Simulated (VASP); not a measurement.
# PtSe (P-6m2) in VASP: single point with PBE+U

Aim: the single point of PtSe with PBE+U.

All numbers are computed with VASP 6.6.1; they aren't measurements. Logs are shortened: lines on timing, memory, paths and dates and some standing lists are left out, and cuts for length are marked.

## 1. The cell of the first run

The structure is hexagonal, space group P-6m2 (No. 187). The conventional cell has a = 3.702 Å, b = 3.702 Å, c = 3.613 Å, α = 90.00°, β = 90.00°, γ = 120.00°. Within 3.8 Å of Pt (site symmetry -6m2) lie 6 Se at 2.80 Å and 8 Pt at 3.61 to 3.70 Å. Within 3.8 Å of Se (site symmetry -6m2) lie 6 Pt at 2.80 Å and 8 Se at 3.61 to 3.70 Å.

## 2. Single point, PBE+U, collinear spin, zero start

Contents of INCAR:

```
PREC     = Accurate       # precision mode
ENCUT    = 500            # plane-wave cutoff, eV
EDIFF    = 1E-6           # SCF threshold, eV
ISMEAR   = 0              # smearing method
SIGMA    = 0.05           # smearing width, eV
LREAL    = False          # projectors in reciprocal space
LASPH    = True           # aspherical terms in the spheres
NELM     = 200            # most SCF steps
ALGO     = Normal         # electronic algorithm
ISIF     = 2              # what is computed and relaxed
LWAVE    = False          # write WAVECAR
LCHARG   = True           # write CHGCAR
ISPIN    = 2              # spin polarisation
MAGMOM   = 0 0            # initial moments
LORBIT   = 11             # projections on sites
LMAXMIX  = 4              # l up to which the mixer works
LDAU     = True           # DFT+U
LDAUTYPE = 2            
LDAUL    = 2 -1           # shell
LDAUU    = 1 0            # U, eV
LDAUJ    = 0 0          
LDAUPRINT= 1            
GGA      = PE             # functional
LELF     = True           # ELF
LVHAR    = True         
NBANDS   = 19             # bands
GGA_COMPAT= False
```

Contents of KPOINTS:

```
regular mesh
0
Gamma
  6 6 5
```

Contents of POSCAR:

```
PtSe
1.0
    3.7018703300      0.0000000000      0.0000000000
   -1.8509351600      3.2059137500      0.0000000000
    0.0000000000      0.0000000000      3.6128420300
Pt Se
1 1
Direct
    0.0000000000      0.0000000000      0.0000000000
    0.6666666667      0.3333333333      0.5000000000
```

Potentials or basis: VASP PAW PBE potentials, release 64 (Pt, Se).

The run is started by

```
> cat potpaw_PBE.64/Pt/POTCAR potpaw_PBE.64/Se/POTCAR > POTCAR
> mpirun -np 1 vasp_std > vasp.out
```

OUTCAR:

```text
PREC = Accurate
   ENCUT = 500
   EDIFF = 1E-6
   ISMEAR = 0
   LREAL = False
   LASPH = True
   NELM = 200
   ISIF = 2
   ISPIN = 2
   LORBIT = 11
   GGA = PE

 ion  position               nearest neighbor table
   1  0.000  0.000  0.000-   2 2.80   2 2.80   2 2.80   2 2.80   2 2.80   2 2.80
   2  0.667  0.333  0.500-   1 2.80   1 2.80   1 2.80   1 2.80   1 2.80   1 2.80

  LATTYP: Found a hexagonal cell.
 ALAT       =     3.7018703300
 C/A-ratio  =     0.9759504542

  Lattice vectors:

 A1 = (   3.7018703300,   0.0000000000,   0.0000000000)
 A2 = (  -1.8509351600,   3.2059137500,   0.0000000000)
 A3 = (   0.0000000000,   0.0000000000,   3.6128420300)

Analysis of symmetry for initial positions (statically):
=====================================================================
 Subroutine PRICEL returns:
 Original cell was already a primitive cell.

 Routine SETGRP: Setting up the symmetry group for a
 hexagonal supercell.

 Subroutine GETGRP returns: Found 12 space group operations
 (whereof 12 operations were pure point group operations)
 out of a pool of 24 trial point group operations.

The static configuration has the point symmetry D_3h.

Analysis of symmetry for dynamics (positions and initial velocities):
=====================================================================
 Subroutine PRICEL returns:
 Original cell was already a primitive cell.

 Routine SETGRP: Setting up the symmetry group for a
 hexagonal supercell.

 Subroutine GETGRP returns: Found 12 space group operations
 (whereof 12 operations were pure point group operations)
 out of a pool of 24 trial point group operations.

The dynamic configuration has the point symmetry D_3h.

Analysis of structural, dynamic, and magnetic symmetry:
=====================================================================
 Subroutine PRICEL returns:
 Original cell was already a primitive cell.

 Routine SETGRP: Setting up the symmetry group for a
 hexagonal supercell.

 Subroutine GETGRP returns: Found 12 space group operations
 (whereof 12 operations were pure point group operations)
 out of a pool of 24 trial point group operations.

The overall configuration has the point symmetry D_3h.

 Subroutine INISYM returns: Found 12 space group operations
 (whereof 12 operations are pure point group operations),
 and found     1 'primitive' translations

----------------------------------------------------------------------------------------

                                     Primitive cell

  volume of cell :      42.8768

  direct lattice vectors                    reciprocal lattice vectors
     3.701870330  0.000000000  0.000000000     0.270133719  0.155961775  0.000000000
    -1.850935160  3.205913750  0.000000000     0.000000000  0.311923551  0.000000000
     0.000000000  0.000000000  3.612842030     0.000000000  0.000000000  0.276790403

  length of vectors
     3.701870330  3.701870330  3.612842030     0.311923551  0.311923551  0.276790403

  position of ions in fractional coordinates (direct lattice)
     0.000000000  0.000000000  0.000000000
     0.666666667  0.333333333  0.500000000

  ion indices of the primitive-cell ions
   primitive index   ion index
                 1           1
                 2           2

----------------------------------------------------------------------------------------

 KPOINTS: regular mesh

Automatic generation of k-mesh.
 Grid dimensions read from file:
 generate k-points for:    6    6    5

 Generating k-lattice:

  Cartesian coordinates                     Fractional coordinates (reciprocal lattice)
     0.045022287  0.025993629  0.000000000     0.166666667  0.000000000  0.000000000
     0.000000000  0.051987258  0.000000000     0.000000000  0.166666667  0.000000000
     0.000000000  0.000000000  0.055358081     0.000000000  0.000000000  0.200000000

  Length of vectors
     0.051987258  0.051987258  0.055358081

  Shift w.r.t. Gamma in fractional coordinates (k-lattice)
     0.000000000  0.000000000  0.000000000

 Subroutine IBZKPT returns following result:
 ===========================================

 Found     21 irreducible k-points:

[... 34 lines left out ...]
   ICHARG =      2    charge: 1-file 2-atom 10-const
   ISPIN  =      2    spin polarized calculation?
   LNONCOLLINEAR =      F non collinear calculations
   LSORBIT =      F    spin-orbit coupling
   LASPH  =      T    aspherical Exc in radial PAW
   ENCUT  =  500.0 eV  36.75 Ry    6.06 a.u.   6.75  6.75  6.59*2*pi/ulx,y,z
   NELM   =    200;   NELMIN=  2; NELMDL= -5     # of ELM steps
   EDIFF  = 0.1E-05   stopping-criterion for ELM
   LREAL  =      F    real-space projection
   EDIFFG = 0.1E-04   stopping-criterion for IOM
   NSW    =      0    number of steps for IOM
   IBRION =     -1    ionic relax: 0-MD 1-quasi-New 2-CG
   NFREE  =      0    steps in history (QN), initial steepest desc. (CG)
   ISIF   =      2    stress and relaxation
   ISYM   =      2    0-nonsym 1-usesym 2-fastsym
   POTIM  = 0.5000    time-step for ionic-motion
   TEBEG  =    0.0;   TEEND  =   0.0 temperature during run
   PSTRESS=    0.0 pullay stress
   NELECT =      16.0000    total number of electrons
   NUPDOWN=      -1.0000    fix difference up-down
   EMIN   =  10.00;   EMAX   =-10.00  energy-range for DOS
   EFERMI =   0.00;   METHOD = LEGACY
   ISMEAR =     0;   SIGMA  =   0.05  broadening in eV -4-tet -1-fermi 0-gaus
   EFERMI_NEDOS =   21; number of points for ismear=-14 and -15
   IALGO  =     38    algorithm
   IMIX   =      4    mixing-type and parameters
     AMIX     =   0.40;   BMIX     =  1.00
     AMIX_MAG =   1.60;   BMIX_MAG =  1.00
  volume/ion in A,a.u.               =      21.44       144.67
  Fermi-wavevector in a.u.,A,eV,Ry     =   1.178621  2.227271 18.900497  1.389147
  Thomas-Fermi vector in A             =   2.314947
   LORBIT       =     11    0 simple, 1 ext, 2 COOP (PROOUT), +10 PAW based schemes
 LDA+U is selected, type is set to LDAUTYPE =  2
   angular momentum for each species LDAUL =     2   -1
   U (eV)           for each species LDAUU =   1.0  0.0
   J (eV)           for each species LDAUJ =   0.0  0.0
   GGA     = PE    functional components
   LHFCALC =     F    Hartree Fock is set to
   AEXX    =    0.0000 exact exchange contribution
   IVDW    =     0    specifies the selected vdW correction
   LEPSILON=     F    determine dielectric tensor
   LRPA    =     F    only Hartree local field effects (RPA)
 spin polarized calculation
 Gauss-broadening in eV      SIGMA  =   0.05
  energy-cutoff  :      500.00
  volume of cell :       42.88
 maximum number of plane-waves:      1117
 NGX is ok and might be reduce to    28

 number of electron      16.0000001 magnetization      -0.0000020

atom =   1  type =  1  l = 2

 onsite density matrix

spin component  1

  0.8481  0.0000 -0.0000 -0.0000  0.0000
  0.0000  0.7604 -0.0000  0.0000  0.0000
 -0.0000 -0.0000  0.9064  0.0000  0.0000
 -0.0000  0.0000  0.0000  0.7604 -0.0000
  0.0000  0.0000  0.0000 -0.0000  0.8481

spin component  2

  0.8481  0.0000 -0.0000 -0.0000  0.0000
  0.0000  0.7604 -0.0000  0.0000  0.0000
 -0.0000 -0.0000  0.9064  0.0000  0.0000
 -0.0000  0.0000  0.0000  0.7604 -0.0000
  0.0000  0.0000  0.0000 -0.0000  0.8481

 occupancies and eigenvectors

  o =  0.7604  v =  0.0000  0.0000  0.0000  0.0000  0.0000 -0.0000  0.5120 -0.0000 -0.8590  0.0000      0.0000  0.0000  0.0000  0.0000  0.0000  0.0000  0.0000  0.0000  0.0000  0.0000
  o =  0.7604  v =  0.0000  0.0000  0.0000  0.0000  0.0000 -0.0000 -0.8590  0.0000 -0.5120 -0.0000      0.0000  0.0000  0.0000  0.0000  0.0000  0.0000  0.0000  0.0000  0.0000  0.0000
  o =  0.7604  v = -0.0000  0.5120  0.0000 -0.8590  0.0000  0.0000  0.0000  0.0000  0.0000  0.0000      0.0000  0.0000  0.0000  0.0000  0.0000  0.0000  0.0000  0.0000  0.0000  0.0000
  o =  0.7604  v = -0.0000 -0.8590 -0.0000 -0.5120 -0.0000  0.0000  0.0000  0.0000  0.0000  0.0000      0.0000  0.0000  0.0000  0.0000  0.0000  0.0000  0.0000  0.0000  0.0000  0.0000
  o =  0.8481  v = -0.9782 -0.0000 -0.0000 -0.0000  0.2075  0.0000  0.0000  0.0000  0.0000  0.0000      0.0000  0.0000  0.0000  0.0000  0.0000  0.0000  0.0000  0.0000  0.0000  0.0000
  o =  0.8481  v = -0.2075  0.0000  0.0000  0.0000 -0.9782  0.0000  0.0000  0.0000  0.0000  0.0000      0.0000  0.0000  0.0000  0.0000  0.0000  0.0000  0.0000  0.0000  0.0000  0.0000
  o =  0.8481  v =  0.0000  0.0000  0.0000  0.0000  0.0000 -0.9130 -0.0000 -0.0000  0.0000  0.4080      0.0000  0.0000  0.0000  0.0000  0.0000  0.0000  0.0000  0.0000  0.0000  0.0000
  o =  0.8481  v =  0.0000  0.0000  0.0000  0.0000  0.0000 -0.4080  0.0000  0.0000 -0.0000 -0.9130      0.0000  0.0000  0.0000  0.0000  0.0000  0.0000  0.0000  0.0000  0.0000  0.0000
  o =  0.9064  v =  0.0000  0.0000  0.0000  0.0000  0.0000 -0.0000  0.0000  1.0000  0.0000  0.0000      0.0000  0.0000  0.0000  0.0000  0.0000  0.0000  0.0000  0.0000  0.0000  0.0000
  o =  0.9064  v = -0.0000 -0.0000  1.0000  0.0000  0.0000  0.0000  0.0000  0.0000  0.0000  0.0000      0.0000  0.0000  0.0000  0.0000  0.0000  0.0000  0.0000  0.0000  0.0000  0.0000

 number of electron      16.0000001 magnetization       0.0000013

 Free energy of the ion-electron system (eV)
  ---------------------------------------------------
  ext. energy  EPLUGINS =         0.00000000
  ---------------------------------------------------
  free energy    TOTEN  =        -8.27296196 eV

  energy without entropy =       -8.27243280  energy(sigma->0) =       -8.27269738

 E-fermi :   5.5801     XC(G=0): -10.7382

 val. band max:        5.5569313104   @ k =   0.3333   0.3333   0.4000
 cond. band min:       5.6525144556   @ k =   0.0000   0.0000   0.0000
 fundamental gap:      0.0955831452
 Fermi energy:         5.5801328727

 spin component 1

 k-point     1 :       0.0000    0.0000    0.0000
  band No.  band energies     occupation
      1      -8.7696      1.00000
      2       2.0097      1.00000
      3       2.0097      1.00000
      4       2.1172      1.00000
      5       3.5973      1.00000
      6       3.5973      1.00000
[... 438 lines left out ...]
      5       3.3600      1.00000
      6       4.0392      1.00000
[... 11 lines left out ...]
     18      24.9177      0.00000
     19      25.3735      0.00000
 Fermi energy:         5.5801328727

 spin component 2

 k-point     1 :       0.0000    0.0000    0.0000
  band No.  band energies     occupation
      1      -8.7696      1.00000
      2       2.0097      1.00000
      3       2.0097      1.00000
      4       2.1172      1.00000
      5       3.5973      1.00000
      6       3.5973      1.00000
[... 439 lines left out ...]
      6       4.0392      1.00000
[... 11 lines left out ...]
     18      24.9177      0.00000
     19      25.3735      0.00000

------------------------ aborting loop because EDIFF is reached ----------------------------------------

  FORCE on cell =-STRESS in cart. coord.  units (eV):
  Direction    XX          YY          ZZ          XY          YZ          ZX
  --------------------------------------------------------------------------------------
  -------------------------------------------------------------------------------------
  Total       -2.7705869     -2.7705869     -4.0937285     -0.0000000     -0.0000000      0.0000000
  in kB     -103.5286027   -103.5286029   -152.9704738     -0.0000002     -0.0000000      0.0000000
  external PRESSURE =    -120.0092265 kB  Pullay stress =       0.0000000 kB

 VOLUME and BASIS-vectors are now :
 -----------------------------------------------------------------------------
  energy-cutoff  :      500.00
  volume of cell :       42.88
      direct lattice vectors                 reciprocal lattice vectors
     3.701870330  0.000000000  0.000000000     0.270133719  0.155961775  0.000000000
    -1.850935160  3.205913750  0.000000000     0.000000000  0.311923551  0.000000000
     0.000000000  0.000000000  3.612842030     0.000000000  0.000000000  0.276790403

 POSITION                                       TOTAL-FORCE (eV/Angst)
 -----------------------------------------------------------------------------------
      0.00000      0.00000      0.00000         0.000000      0.000000      0.000000
      1.85094      1.06864      1.80642         0.000000     -0.000000      0.000000
 -----------------------------------------------------------------------------------
    total drift:                               -0.000000      0.000000      0.000000

  FREE ENERGIE OF THE ION-ELECTRON SYSTEM (eV)
  ---------------------------------------------------
  free  energy   TOTEN  =        -8.2729619614 eV

  energy  without entropy=       -8.2724328006  energy(sigma->0) =       -8.27269738

 total charge

# of ion       s       p       d       tot
------------------------------------------
    1        0.494   0.282   8.202   8.978
    2        1.520   2.043   0.059   3.621
--------------------------------------------------
tot          2.013   2.325   8.261  12.600

 magnetization (x)

# of ion       s       p       d       tot
------------------------------------------
    1       -0.000  -0.000  -0.000  -0.000
    2       -0.000   0.000   0.000   0.000
--------------------------------------------------
tot         -0.000   0.000  -0.000  -0.000
```

Wall time 21 s (1 thread of Intel Xeon 8481C, shared host); peak memory 0.19 GiB.

What came out:

* Free energy: -8.2730 eV
* Pressure: -12.0 GPa
* Band gap on the k mesh: zero (filled and empty bands overlap)
* Net moment: 0.00 μB per cell
* Valence electrons inside the program's atomic spheres: Pt 8.98; Se 3.62

Stress tensor (GPa, compression positive):
```
-10.35   0.00   0.00
  0.00 -10.35   0.00
  0.00   0.00 -15.30
```

Eigenvalues of the final occupation matrices:
| site | spin | trace | eigenvalues |
| --- | --- | --- | --- |
| site 1 d | 1 | 4.12 | 0.76 0.76 0.85 0.85 0.91 |
| site 1 d | 2 | 4.12 | 0.76 0.76 0.85 0.85 0.91 |

Caveat: the cell stands under tension; spin-orbit coupling is left out, which moves the levels of the heavy elements.

The gap in the log of VASP goes by the Fermi energy; the results here count the filled bands.